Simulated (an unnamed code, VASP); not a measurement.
## Two plane-wave programs on SiO2

```
Si O
1.0
     0.00000    4.69873    7.34186
     2.34720    0.00000    7.34186
     2.34720    4.73138    0.05101
Si O
4 8
Direct
  0.56397 0.56291 0.93724
  0.31453 0.31137 0.68436
  0.68603 0.68709 0.31276
  0.93547 0.93863 0.56564
  0.62500 0.12500 0.62500
  0.62500 0.62500 0.12500
  0.62500 0.62500 0.62500
  0.12500 0.62500 0.62500
  0.18373 0.81779 0.18793
  0.81274 0.18659 0.81601
  0.43726 0.06341 0.43399
  0.06627 0.43221 0.06207
```

Alike in both runs: task single point; functional LDA; k mesh 6 × 6 × 6; occupations gaussian, width 0.02 eV; no spin polarisation.

```csv
,VASP,unnamed code
version,VASP 6.6.1,unnamed code
potentials or method,"VASP PAW LDA potentials, release 64 (Si, O)","scalar-relativistic, plane waves, PAW"
plane-wave cutoff (eV),520,420
valence electrons in the cell,64,64
```

|  | VASP | unnamed code | unnamed code less VASP |
| --- | --- | --- | --- |
| gap on the k mesh at the Fermi level (eV) | 5.60 | 5.60 | -0.002 |
| least direct gap on the mesh (eV) | 5.60 | 5.60 | -0.002 |
| pressure (GPa) | 0.6 | 0.0 | -0.62 |
| traceless stress, the component that is largest in VASP (GPa) | -1.10 | -1.09 | +0.010 |
| rms of the force components (eV/Å) | 0.017 | 0.002 | -0.0159 |

LDA's correlation is that of Perdew and Zunger in VASP and of Perdew and Wang (1992) in the unnamed code. Atom by atom the forces differ by 0.017 eV/Å (rms over components).

Run times:

|  | VASP | unnamed code |
| --- | --- | --- |
| wall time | not given | 36 s |
| run on | 1 core | 2 threads |
| processor | AMD EPYC 9R45 (Zen 5) | virtual AMD Turin (Zen 5) |
| launch command | `mpirun -np 1 vasp_std > vasp.out` | `dft run input.yaml --threads 2 --pin off --max-ram 5120MiB --backend cpu --events-out ev --progress --plain --runs-dir out` |

Each run was timed once on a host shared with other jobs, which can slow it. A run may also have computed things that aren't shown. The unnamed code was a development build.
